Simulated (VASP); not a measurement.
# In (P6_3/mmc) in VASP: notebook

Aim: see how the results for In move with the level of theory and the settings. Levels: PBEsol, LDA, PBE. Tasks: vibrations by perturbation theory, elastic constants.

Program: VASP 6.6.1. These are calculated values, not measurements. Logs are shortened: lines on timing, memory, paths and dates and some standing lists are left out, and cuts for length are marked.

**1. The cell of the first run**

The structure is hexagonal, space group P6_3/mmc (No. 194). The conventional cell has a = 3.335 Å, b = 3.335 Å, c = 5.509 Å, α = 90.00°, β = 90.00°, γ = 120.00°. Within 4.4 Å of In (site symmetry -6m2) lie 12 In at 3.34 to 3.36 Å.

This isn't the form of In at room conditions, which is tetragonal.

**2. Vibrations by perturbation theory, PBEsol**

The input, INCAR:

```
PREC = Accurate
ENCUT = 520
EDIFF = 1E-8
ISMEAR = -1
SIGMA = 0.05
LREAL = False
LASPH = True
NELM = 60
ALGO = Normal
ISIF = 2
LWAVE = False
LCHARG = False
GGA = PS
IBRION = 8
NSW = 1
```

The input, KPOINTS:

```
Automatic mesh
0
Gamma
  7 7 4
```

The input, POSCAR:

```
In
1.0
    3.3354847820      0.0000000000      0.0000000000
   -1.6677423910      2.8886145552      0.0000000000
    0.0000000000      0.0000000000      5.5091429200
In
2
Direct
    0.6666666667      0.3333333333      0.7500000000
    0.3333333333      0.6666666667      0.2500000000
```

Potentials or basis: VASP PAW PBE potentials, release 64 (In_d).

Launch:

```bash
$ cat potpaw_PBE.64/In_d/POTCAR > POTCAR
$ mpirun -np 1 vasp_std > vasp.out
```

OUTCAR:

```text
PREC = Accurate
   ENCUT = 520
   EDIFF = 1E-8
   ISMEAR = -1
   LREAL = False
   LASPH = True
   NELM = 60
   ISIF = 2
   GGA = PS
   IBRION = 8
   NSW = 1

 ion  position               nearest neighbor table
   1  0.667  0.333  0.750-   2 3.36   2 3.36   2 3.36   2 3.36   2 3.36   2 3.36
   2  0.333  0.667  0.250-   1 3.36   1 3.36   1 3.36   1 3.36   1 3.36   1 3.36

  LATTYP: Found a hexagonal cell.
 ALAT       =     3.3354847820
 C/A-ratio  =     1.6516768266

  Lattice vectors:

 A1 = (   3.3354847820,   0.0000000000,   0.0000000000)
 A2 = (  -1.6677423910,   2.8886145552,   0.0000000000)
 A3 = (   0.0000000000,   0.0000000000,   5.5091429200)

Analysis of symmetry for initial positions (statically):
=====================================================================
 Subroutine PRICEL returns:
 Original cell was already a primitive cell.

 Routine SETGRP: Setting up the symmetry group for a
 hexagonal supercell.

 Subroutine GETGRP returns: Found 24 space group operations
 (whereof 12 operations were pure point group operations)
 out of a pool of 24 trial point group operations.

The static configuration has the point symmetry D_3d.
 The point group associated with its full space group is D_6h.

Analysis of symmetry for dynamics (positions and initial velocities):
=====================================================================
 Subroutine PRICEL returns:
 Original cell was already a primitive cell.

 Routine SETGRP: Setting up the symmetry group for a
 hexagonal supercell.

 Subroutine GETGRP returns: Found 24 space group operations
 (whereof 12 operations were pure point group operations)
 out of a pool of 24 trial point group operations.

The dynamic configuration has the point symmetry D_3d.
 The point group associated with its full space group is D_6h.

 Subroutine INISYM returns: Found 24 space group operations
 (whereof 12 operations are pure point group operations),
 and found     1 'primitive' translations

----------------------------------------------------------------------------------------

                                     Primitive cell

  volume of cell :      53.0802

  direct lattice vectors                    reciprocal lattice vectors
     3.335484782  0.000000000  0.000000000     0.299806495  0.173093360  0.000000000
    -1.667742391  2.888614555  0.000000000     0.000000000  0.346186721  0.000000000
     0.000000000  0.000000000  5.509142920     0.000000000  0.000000000  0.181516438

  length of vectors
     3.335484782  3.335484782  5.509142920     0.346186721  0.346186721  0.181516438

  position of ions in fractional coordinates (direct lattice)
     0.666666667  0.333333333  0.750000000
     0.333333333  0.666666667  0.250000000

  ion indices of the primitive-cell ions
   primitive index   ion index
                 1           1
                 2           2

----------------------------------------------------------------------------------------

 KPOINTS: Automatic mesh

Automatic generation of k-mesh.
 Grid dimensions read from file:
 generate k-points for:    7    7    4

 Generating k-lattice:

  Cartesian coordinates                     Fractional coordinates (reciprocal lattice)
     0.042829499  0.024727623  0.000000000     0.142857143  0.000000000  0.000000000
     0.000000000  0.049455246  0.000000000     0.000000000  0.142857143  0.000000000
     0.000000000  0.000000000  0.045379110     0.000000000  0.000000000  0.250000000

  Length of vectors
     0.049455246  0.049455246  0.045379110

  Shift w.r.t. Gamma in fractional coordinates (k-lattice)
     0.000000000  0.000000000  0.000000000

 Subroutine IBZKPT returns following result:
 ===========================================

 Found     24 irreducible k-points:

 Following reciprocal coordinates:
            Coordinates               Weight
  0.000000  0.000000  0.000000      1.000000
  0.142857  0.000000  0.000000      6.000000
  0.285714  0.000000  0.000000      6.000000
  0.428571  0.000000  0.000000      6.000000
  0.142857  0.142857  0.000000      6.000000
  0.285714  0.142857  0.000000     12.000000
[... 16 lines left out ...]
  0.428571  0.142857  0.500000      6.000000
  0.285714  0.285714  0.500000      6.000000
   k-points           NKPTS =     24   k-points in BZ     NKDIM =     24   number of bands    NBANDS=     17
   number of dos      NEDOS =    301   number of ions     NIONS =      2
   total plane-waves  NPLWV =  32928
   dimension x,y,z NGX =    28 NGY =   28 NGZ =   42
   dimension x,y,z NGXF=    56 NGYF=   56 NGZF=   84
   ions per type =               2
   NGX,Y,Z   is equivalent  to a cutoff of  13.96, 13.96, 12.67 a.u.
   NGXF,Y,Z  is equivalent  to a cutoff of  27.91, 27.91, 25.35 a.u.
 SYSTEM =  unknown system
   PREC   = accura    normal or accurate (medium, high low for compatibility)
   ISTART =      0    job   : 0-new  1-cont  2-samecut
   ICHARG =      2    charge: 1-file 2-atom 10-const
   ISPIN  =      1    spin polarized calculation?
   LNONCOLLINEAR =      F non collinear calculations
   LSORBIT =      F    spin-orbit coupling
   LASPH  =      T    aspherical Exc in radial PAW
   ENCUT  =  520.0 eV  38.22 Ry    6.18 a.u.   6.20  6.20 10.24*2*pi/ulx,y,z
   NELM   =     60;   NELMIN=  2; NELMDL= -5     # of ELM steps
   EDIFF  = 0.1E-07   stopping-criterion for ELM
   LREAL  =      F    real-space projection
   EDIFFG = 0.1E-06   stopping-criterion for IOM
   NSW    =      1    number of steps for IOM
   IBRION =      8    ionic relax: 0-MD 1-quasi-New 2-CG
   NFREE  =      0    steps in history (QN), initial steepest desc. (CG)
   ISIF   =      2    stress and relaxation
   ISYM   =      2    0-nonsym 1-usesym 2-fastsym
   POTIM  = 0.5000    time-step for ionic-motion
   TEBEG  =    0.0;   TEEND  =   0.0 temperature during run
   PSTRESS=    0.0 pullay stress
   NELECT =      26.0000    total number of electrons
   NUPDOWN=      -1.0000    fix difference up-down
   EMIN   =  10.00;   EMAX   =-10.00  energy-range for DOS
   EFERMI =   0.00;   METHOD = LEGACY
   ISMEAR =    -1;   SIGMA  =   0.05  broadening in eV -4-tet -1-fermi 0-gaus
   EFERMI_NEDOS =   21; number of points for ismear=-14 and -15
   IALGO  =     38    algorithm
   IMIX   =      4    mixing-type and parameters
     AMIX     =   0.40;   BMIX     =  1.00
     AMIX_MAG =   1.60;   BMIX_MAG =  1.00
  volume/ion in A,a.u.               =      26.54       179.10
  Fermi-wavevector in a.u.,A,eV,Ry     =   1.290491  2.438675 22.658704  1.665368
  Thomas-Fermi vector in A             =   2.422320
   LORBIT       =      0    0 simple, 1 ext, 2 COOP (PROOUT), +10 PAW based schemes
   GGA     = PS    functional components
   LHFCALC =     F    Hartree Fock is set to
   AEXX    =    0.0000 exact exchange contribution
   IVDW    =     0    specifies the selected vdW correction
   LEPSILON=     F    determine dielectric tensor
   LRPA    =     F    only Hartree local field effects (RPA)
 non-spin polarized calculation
  energy-cutoff  :      520.00
  volume of cell :       53.08
 maximum number of plane-waves:      1460
 NGX is ok and might be reduce to    28
   NGX = 13   NGY = 13   NGZ = 21

--------------------------------------- Ionic step        1  -------------------------------------------

 number of electron      26.0000008 magnetization

 Free energy of the ion-electron system (eV)
  ---------------------------------------------------
  ext. energy  EPLUGINS =         0.00000000
  ---------------------------------------------------
  free energy    TOTEN  =        -5.94194822 eV

  energy without entropy =       -5.93546974  energy(sigma->0) =       -5.93870898

 E-fermi :   7.2665     XC(G=0): -10.3405

 val. band max:        6.8133071750   @ k =   0.1429   0.0000   0.2500
 cond. band min:       7.2732023685   @ k =   0.4286   0.0000   0.2500
 fundamental gap:      0.4598951936
 Fermi energy:         7.2665127596

 k-point     1 :       0.0000    0.0000    0.0000
  band No.  band energies     occupation
      1      -7.4093      2.00000
      2      -7.3528      2.00000
      3      -7.3209      2.00000
      4      -7.3209      2.00000
      5      -7.2940      2.00000
      6      -7.2940      2.00000
[... 459 lines left out ...]
      6      -7.2303      2.00000
[... 9 lines left out ...]
     16       7.5963      0.00273
     17      14.0871      0.00000

------------------------ aborting loop because EDIFF is reached ----------------------------------------

  FORCE on cell =-STRESS in cart. coord.  units (eV):
  Direction    XX          YY          ZZ          XY          YZ          ZX
  --------------------------------------------------------------------------------------
  -------------------------------------------------------------------------------------
  Total       -0.4645962     -0.4645962     -0.8151937      0.0000000      0.0000000      0.0000000
  in kB      -14.0234088    -14.0234088    -24.6058749      0.0000000      0.0000000      0.0000000
  external PRESSURE =     -17.5508975 kB  Pullay stress =       0.0000000 kB

 VOLUME and BASIS-vectors are now :
 -----------------------------------------------------------------------------
  energy-cutoff  :      520.00
  volume of cell :       53.08
      direct lattice vectors                 reciprocal lattice vectors
     3.335484782  0.000000000  0.000000000     0.299806495  0.173093360  0.000000000
    -1.667742391  2.888614555  0.000000000     0.000000000  0.346186721  0.000000000
     0.000000000  0.000000000  5.509142920     0.000000000  0.000000000  0.181516438

 POSITION                                       TOTAL-FORCE (eV/Angst)
 -----------------------------------------------------------------------------------
      1.66774      0.96287      4.13186        -0.000000      0.000000      0.000000
     -0.00000      1.92574      1.37729         0.000000     -0.000000      0.000000
 -----------------------------------------------------------------------------------
    total drift:                                0.000000     -0.000000      0.000000

  FREE ENERGIE OF THE ION-ELECTRON SYSTEM (eV)
  ---------------------------------------------------
  free  energy   TOTEN  =        -5.9419482243 eV

  energy  without entropy=       -5.9354697358  energy(sigma->0) =       -5.93870898

[... ionic steps 2 to 3 ...]

--------------------------------------- Ionic step        4  -------------------------------------------

------------------------ aborting loop because EDIFF is reached ----------------------------------------

[... ionic steps 5 to 5 ...]

--------------------------------------- Ionic step        6  -------------------------------------------

 Free energy of the ion-electron system (eV)
  ---------------------------------------------------
  ---------------------------------------------------
  free energy    TOTEN  =        -0.24871072 eV

  energy without entropy =       -0.24871072

------------------------ aborting loop because EDIFF is reached ----------------------------------------

 INTERNAL STRAIN TENSOR  FOR ION    1  DIRECTION 3   (eV/Angst):
 -----------------------------------------------------------------------------
    -0.00176  0.00000  0.00000
    -0.00000 -0.00176  0.00000
     0.00000 -0.00000  0.00688

 INTERNAL STRAIN TENSOR FOR ION    2 for displacements in x,y,z  (eV/Angst):
          X           Y           Z          XY          YZ          ZX
  --------------------------------------------------------------------------------
  x     0.00000     0.00000     0.00000    -0.33320     0.00000     0.00000
  y    -0.33320     0.33320     0.00000    -0.00000     0.00000     0.00000
  z    -0.00000     0.00000     0.00000    -0.00000     0.00000     0.00000

 SECOND DERIVATIVES (NOT SYMMETRIZED)
 ------------------------------------
               1X          1Y          1Z          2X          2Y          2Z
  1X    -0.231662    0.000000    0.000000    0.231662    0.000000    0.000000
  1Y     0.000000   -0.231662    0.000000    0.000000    0.231662    0.000000
  1Z    -0.000000    0.000000   -2.728737    0.000000    0.000000    2.728737
  2X     0.231662    0.000000    0.000000   -0.231662    0.000000    0.000000
  2Y     0.000000    0.231662    0.000000    0.000000   -0.231662    0.000000
  2Z     0.000000    0.000000    2.728737   -0.000000    0.000000   -2.728737

 Eigenvectors and eigenvalues of the dynamical matrix
 ----------------------------------------------------

   1 f  =    3.408300 THz    21.414981 2PiTHz  113.688655 cm-1    14.095590 meV
             X         Y         Z           dx          dy          dz
      1.667742  0.962872  4.131857     0.000000    0.000000    0.707107
     -0.000000  1.925743  1.377286    -0.000000   -0.000000   -0.707107
[... 16 lines left out ...]
   5 f  =    0.000000 THz     0.000000 2PiTHz    0.000000 cm-1     0.000000 meV
             X         Y         Z           dx          dy          dz
      1.667742  0.962872  4.131857    -0.707107    0.000000    0.000000
     -0.000000  1.925743  1.377286    -0.707107   -0.000000    0.000000

   6 f/i=    0.000000 THz     0.000000 2PiTHz    0.000001 cm-1     0.000000 meV
             X         Y         Z           dx          dy          dz
      1.667742  0.962872  4.131857    -0.000000    0.337007    0.621632
     -0.000000  1.925743  1.377286    -0.000000    0.337007    0.621632

--------------------------------------------------------------------------------------------------------

 ELASTIC MODULI CONTR FROM IONIC RELAXATION (kBar)
 Direction    XX          YY          ZZ          XY          YZ          ZX
 --------------------------------------------------------------------------------
 XX         -14.4656     14.4656      0.0000      0.0000      0.0000      0.0000
 YY          14.4656    -14.4656     -0.0000      0.0000      0.0000      0.0000
 ZZ           0.0000     -0.0000     -0.0000      0.0000     -0.0000      0.0000
 XY           0.0000      0.0000      0.0000    -14.4656      0.0000      0.0000
 YZ           0.0000      0.0000     -0.0000      0.0000     -0.0000      0.0000
 ZX           0.0000      0.0000      0.0000      0.0000      0.0000      0.0000
 --------------------------------------------------------------------------------
```

It took 4.2 min on 1 thread of AMD EPYC 7R43 (Zen 3), shared host; peak memory 0.26 GiB.

What came out:

```yaml
Highest_phonon_frequency_at_Γ: 114 cm⁻¹
```

Phonon frequencies in cm⁻¹ (negative: imaginary):
```csv
q point,frequencies
"(0.000, 0.000, 0.000)",0 0 0 33 33 114
```

Caveat: the cell stands under pressure or tension, which shifts response properties; the PAW data sets were made with another functional, which shifts forces and pressure a little; spin-orbit coupling is left out, which moves the levels of the heavy elements.

**3. Elastic constants, LDA**

The input, INCAR:

```
SYSTEM = In
PREC = Accurate ; ENCUT = 600
EDIFF = 1E-8 ; ISMEAR = -1
SIGMA = 0.05 ; LREAL = .FALSE.
LASPH = .TRUE. ; NELM = 80
ALGO = Normal ; ISIF = 3
LWAVE = .FALSE. ; LCHARG = .FALSE.
GGA = CA ; IBRION = 6
NFREE = 2 ; POTIM = 0.015
NSW = 1
```

The input, KPOINTS:

```
regular mesh
0
G
  7 7 4
  0 0 0
```

POSCAR is that of step 2.

Potentials or basis: VASP PAW LDA potentials, release 64 (In_d).

Launch:

```bash
$ cat potpaw_LDA.64/In_d/POTCAR > POTCAR
$ mpirun -np 1 vasp_std > vasp.out
```

It took 10 min on 1 thread of AMD EPYC 7R43 (Zen 3), shared host; peak memory 0.22 GiB.

It converged, with:

- Voigt bulk modulus: 31 GPa
- Highest phonon frequency at Γ: 103 cm⁻¹

Phonon frequencies in cm⁻¹ (negative: imaginary):
```
              q point      frequencies
(0.000, 0.000, 0.000)  0 0 0 29 29 103
```

Elastic tensor in Voigt notation (GPa, in the Cartesian axes of the cell as first typed):
```
 71  40 -10   0   0   0
 40  71 -10   0   0   0
-10 -10  96   0   0   0
  0   0   0  -3   0   0
  0   0   0   0  -3   0
  0   0   0   0   0  16
```

Clamped-ion elastic tensor (GPa):
```
 73  38 -10   0   0   0
 38  73 -10   0   0   0
-10 -10  96   0   0   0
  0   0   0  -3   0   0
  0   0   0   0  -3   0
  0   0   0   0   0  17
```

Note on the elastic constants: the pressures along x, y and z are −2.9, −2.9 and −3.8 GPa, from OUTCAR's first "in kB" line. That line isn't among those quoted here. With IBRION = 6, VASP's tables follow a convention in which the nine constants of the upper-left block (C11, C12, …, C33) lack the cell's pressure, while stability, moduli and sound speeds follow from the slopes of stress against strain, which include it. So each of those nine had the mean of the pressures along its two axes added, and the others, such as C44, are unchanged. For a stress that isn't hydrostatic this is approximate, and the constants may still be off by about 0.87 GPa. That makes C11 71 GPa in place of 74, and the Voigt bulk modulus 31 GPa in place of 34.

Caveat: the cell is under stress, which shifts elastic constants; the elastic tensor has a negative eigenvalue, so either the cell is unstable as it stands or the mesh is too thin; spin-orbit coupling is left out, which moves the levels of the heavy elements.

[end of part 1 of 2]
